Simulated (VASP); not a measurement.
A run of VASP 6.6.1 is set up as follows.

The input INCAR:

```
PREC = Accurate ; ENCUT = 600
EDIFF = 1E-7 ; ISMEAR = -1
SIGMA = 0.1 ; LREAL = False
LASPH = True ; NELM = 200
ALGO = Normal ; ISIF = 3
LWAVE = False ; LCHARG = False
ISPIN = 2 ; MAGMOM = 4 4 2.5 2.5 0 0
LORBIT = 11 ; LMAXMIX = 4
GGA = PS ; IVDW = 12
IBRION = 2 ; NSW = 80
EDIFFG = -0.02 ; GGA_COMPAT = False
NELMIN = 4 ; KPAR = 4
```

Contents of KPOINTS:

```
Automatic mesh
0
Gamma
  8 8 6
```

File POSCAR:

```
MnCoGe
1.0
    4.0911400000      0.0000000000      0.0000000000
   -2.0455700000      3.5430300000      0.0000000000
    0.0000000000      0.0000000000      5.1438800000
Mn Co Ge
2 2 2
Direct
    0.0000000000      0.0000000000      0.0000000000
    0.0000000000      0.0000000000      0.5000000000
    0.3333333333      0.6666666667      0.7500000000
    0.6666666667      0.3333333333      0.2500000000
    0.6666666667      0.3333333333      0.7500000000
    0.3333333333      0.6666666667      0.2500000000
```

Potentials or basis: VASP PAW PBE potentials, release 64 (Mn_pv, Co, Ge_d).

Command:

```console
$ cat potpaw_PBE.64/Mn_pv/POTCAR potpaw_PBE.64/Co/POTCAR potpaw_PBE.64/Ge_d/POTCAR > POTCAR
$ mpirun -np 4 vasp_std > vasp.out
```

**Question.** Estimate the net moment.

**Answer.** 5.41 μB per cell.

**Question.** Predict the dispersion energy per atom.

**Answer.** -0.410 eV.

**Question.** Predict the space group after relaxing (to 0.1 Å).

**Answer.** P6_3/mmc (No. 194).

Final structure:
```
Mn Co Ge
1.0
     3.98628    0.00000    0.00000
    -1.99314    3.45222    0.00000
     0.00000    0.00000    4.96322
Mn Co Ge
2 2 2
Direct
  0.00000 0.00000 0.00000
  0.00000 0.00000 0.50000
  0.33333 0.66667 0.75000
  0.66667 0.33333 0.25000
  0.66667 0.33333 0.75000
  0.33333 0.66667 0.25000
```

Timing: the PBEsol+D3(BJ) cell relaxation behind this (6 atoms in its input) took 5.9 min (wall time) on 4 MPI ranks of Intel Xeon Platinum 8488C (Sapphire Rapids). The host was shared with other jobs, which can slow a run.
